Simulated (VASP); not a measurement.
# Cu in VASP: single point with PBE

Aim: the single point of Cu with PBE.

All numbers are computed with VASP 6.6.1; they aren't measurements. Logs are shortened: lines on timing, memory, paths and dates and some standing lists are left out, and cuts for length are marked.

## (1) The cell of the first run

The cell holds a sublattice, 1 atom: a = 2.998 Å, b = 2.998 Å, c = 2.998 Å, α = 90.00°, β = 90.00°, γ = 90.00°.

## (2) Single point, PBE

Input file INCAR:

```
ALGO     = Normal         # electronic algorithm
EDIFF    = 1E-6           # SCF threshold, eV
ENCUT    = 520            # plane-wave cutoff, eV
GGA      = PE             # functional
GGA_COMPAT= F            
ISIF     = 2              # what is computed and relaxed
ISMEAR   = 0              # smearing method
LASPH    = T              # aspherical terms in the spheres
LCHARG   = F              # write CHGCAR
LREAL    = F              # projectors in reciprocal space
LWAVE    = F              # write WAVECAR
NBANDS   = 12             # bands
NELM     = 120            # most SCF steps
PREC     = Accurate       # precision mode
SIGMA    = 0.1            # smearing width, eV
```

Input file KPOINTS:

```
k-points
0
Gamma
  12 12 12
```

Input file POSCAR:

```
Cu
1.0
    2.9975090000      0.0000000000      0.0000000000
    0.0000000000      2.9975090000      0.0000000000
    0.0000000000      0.0000000000      2.9975090000
Cu
1
Direct
    0.5000000000      0.5000000000      0.5000000000
```

Potentials or basis: VASP PAW PBE potentials, release 64 (Cu).

Command:

```
cat potpaw_PBE.64/Cu/POTCAR > POTCAR
mpirun -np 1 vasp_std > vasp.out
```

OUTCAR:

```text
EDIFF = 1E-6
   ENCUT = 520
   GGA = PE
   ISIF = 2
   ISMEAR = 0
   LASPH = T
   LREAL = F
   NELM = 120
   PREC = Accurate

 ion  position               nearest neighbor table
   1  0.500  0.500  0.500-

  LATTYP: Found a simple cubic cell.
 ALAT       =     2.9975090000

  Lattice vectors:

 A1 = (   2.9975090000,   0.0000000000,   0.0000000000)
 A2 = (   0.0000000000,   2.9975090000,   0.0000000000)
 A3 = (   0.0000000000,   0.0000000000,   2.9975090000)

Analysis of symmetry for initial positions (statically):
=====================================================================
 Subroutine PRICEL returns:
 Original cell was already a primitive cell.

 Routine SETGRP: Setting up the symmetry group for a
 simple cubic supercell.

 Subroutine GETGRP returns: Found 48 space group operations
 (whereof 48 operations were pure point group operations)
 out of a pool of 48 trial point group operations.

The static configuration has the point symmetry O_h .

Analysis of symmetry for dynamics (positions and initial velocities):
=====================================================================
 Subroutine PRICEL returns:
 Original cell was already a primitive cell.

 Routine SETGRP: Setting up the symmetry group for a
 simple cubic supercell.

 Subroutine GETGRP returns: Found 48 space group operations
 (whereof 48 operations were pure point group operations)
 out of a pool of 48 trial point group operations.

The dynamic configuration has the point symmetry O_h .

 Subroutine INISYM returns: Found 48 space group operations
 (whereof 48 operations are pure point group operations),
 and found     1 'primitive' translations

----------------------------------------------------------------------------------------

                                     Primitive cell

  volume of cell :      26.9328

  direct lattice vectors                    reciprocal lattice vectors
     2.997509000  0.000000000  0.000000000     0.333610341  0.000000000  0.000000000
     0.000000000  2.997509000  0.000000000     0.000000000  0.333610341  0.000000000
     0.000000000  0.000000000  2.997509000     0.000000000  0.000000000  0.333610341

  length of vectors
     2.997509000  2.997509000  2.997509000     0.333610341  0.333610341  0.333610341

  position of ions in fractional coordinates (direct lattice)
     0.500000000  0.500000000  0.500000000

  ion indices of the primitive-cell ions
   primitive index   ion index
                 1           1

----------------------------------------------------------------------------------------

[... 80 lines left out ...]
   NELECT =      11.0000    total number of electrons
   NUPDOWN=      -1.0000    fix difference up-down
   EMIN   =  10.00;   EMAX   =-10.00  energy-range for DOS
   EFERMI =   0.00;   METHOD = LEGACY
   ISMEAR =     0;   SIGMA  =   0.10  broadening in eV -4-tet -1-fermi 0-gaus
   EFERMI_NEDOS =   21; number of points for ismear=-14 and -15
   IALGO  =     38    algorithm
   IMIX   =      4    mixing-type and parameters
     AMIX     =   0.40;   BMIX     =  1.00
     AMIX_MAG =   1.60;   BMIX_MAG =  1.00
  volume/ion in A,a.u.               =      26.93       181.75
  Fermi-wavevector in a.u.,A,eV,Ry     =   1.214633  2.295324 20.073143  1.475334
  Thomas-Fermi vector in A             =   2.350047
   LORBIT       =      0    0 simple, 1 ext, 2 COOP (PROOUT), +10 PAW based schemes
   GGA     = PE    functional components
   LHFCALC =     F    Hartree Fock is set to
   AEXX    =    0.0000 exact exchange contribution
   IVDW    =     0    specifies the selected vdW correction
   LEPSILON=     F    determine dielectric tensor
   LRPA    =     F    only Hartree local field effects (RPA)
 non-spin polarized calculation
 Gauss-broadening in eV      SIGMA  =   0.10
  energy-cutoff  :      520.00
  volume of cell :       26.93
 maximum number of plane-waves:       743
 NGX is ok and might be reduce to    24
   NGX = 11   NGY = 11   NGZ = 11

 number of electron      11.0000020 magnetization

 Free energy of the ion-electron system (eV)
  ---------------------------------------------------
  ext. energy  EPLUGINS =         0.00000000
  ---------------------------------------------------
  free energy    TOTEN  =        -2.28068920 eV

  energy without entropy =       -2.27763190  energy(sigma->0) =       -2.27916055

 E-fermi :   0.6687     XC(G=0):  -8.5356

 val. band max:        0.6680245536   @ k =   0.3333   0.3333   0.1667
 cond. band min:       0.7110002978   @ k =   0.4167   0.2500   0.0833
 fundamental gap:      0.0429757442
 Fermi energy:         0.6687282803

 k-point     1 :       0.0000    0.0000    0.0000
  band No.  band energies     occupation
      1      -3.9428      2.00000
      2      -1.2825      2.00000
      3      -1.2825      2.00000
      4      -0.3837      2.00000
      5      -0.3837      2.00000
      6      -0.3837      2.00000
      7      12.3015      0.00000
      8      12.3015      0.00000
      9      12.3015      0.00000
     10      15.0793      0.00000
     11      15.0793      0.00000
     12      16.0754      0.00000
[... 331 lines left out ...]
 k-point    24 :       0.4167    0.3333    0.0000
  band No.  band energies     occupation
      1      -1.2458      2.00000
      2      -1.1509      2.00000
      3      -0.5949      2.00000
      4      -0.5431      2.00000
      5      -0.4924      2.00000
      6       1.2257      0.00000
      7       4.2080      0.00000
      8       7.1914      0.00000
      9      10.7858      0.00000
     10      17.0601      0.00000
     11      19.1506      0.00000
     12      21.4054      0.00000

 [... further k-points ...]

------------------------ aborting loop because EDIFF is reached ----------------------------------------

  FORCE on cell =-STRESS in cart. coord.  units (eV):
  Direction    XX          YY          ZZ          XY          YZ          ZX
  --------------------------------------------------------------------------------------
  -------------------------------------------------------------------------------------
  Total       -2.0775872     -2.0775872     -2.0775872     -0.0000000     -0.0000000      0.0000000
  in kB     -123.5914303   -123.5914303   -123.5914303     -0.0000000     -0.0000000      0.0000000
  external PRESSURE =    -123.5914303 kB  Pullay stress =       0.0000000 kB

 VOLUME and BASIS-vectors are now :
 -----------------------------------------------------------------------------
  energy-cutoff  :      520.00
  volume of cell :       26.93
      direct lattice vectors                 reciprocal lattice vectors
     2.997509000  0.000000000  0.000000000     0.333610341  0.000000000  0.000000000
     0.000000000  2.997509000  0.000000000     0.000000000  0.333610341  0.000000000
     0.000000000  0.000000000  2.997509000     0.000000000  0.000000000  0.333610341

 POSITION                                       TOTAL-FORCE (eV/Angst)
 -----------------------------------------------------------------------------------
      1.49875      1.49875      1.49875         0.000000      0.000000      0.000000
 -----------------------------------------------------------------------------------
    total drift:                                0.000000      0.000000     -0.000000

  FREE ENERGIE OF THE ION-ELECTRON SYSTEM (eV)
  ---------------------------------------------------
  free  energy   TOTEN  =        -2.2806891990 eV

  energy  without entropy=       -2.2776318953  energy(sigma->0) =       -2.27916055
```

It took 15 s on 1 thread of AMD EPYC 7R13 (Zen 3), shared host; peak memory 0.12 GiB.

What came out:

| Property | Result |
| --- | --- |
| Free energy | -2.2807 eV |
| Pressure | -12.4 GPa |
| Band gap on the k mesh | zero (an odd number of electrons rules out a gap without spin polarisation) |

Levels at points of the mesh, in eV from the Fermi level:
```tsv
k point	band 1	band 2	band 3	band 4	band 5	band 6	band 7	band 8	band 9	band 10
(0.00, 0.00, 0.00)	-4.61	-1.95	-1.95	-1.05	-1.05	-1.05	11.63	11.63	11.63	14.41
(0.50, 0.00, 0.00)	-2.35	-1.85	-1.32	-1.32	-1.03	0.40	0.41	14.81	14.81	17.13
(0.50, 0.50, 0.00)	-1.98	-1.81	-1.27	-1.27	-0.86	3.53	3.53	3.72	7.50	18.12
(0.50, 0.50, 0.50)	-1.78	-1.78	-1.78	-0.84	-0.84	6.56	6.56	6.56	8.15	10.96
```
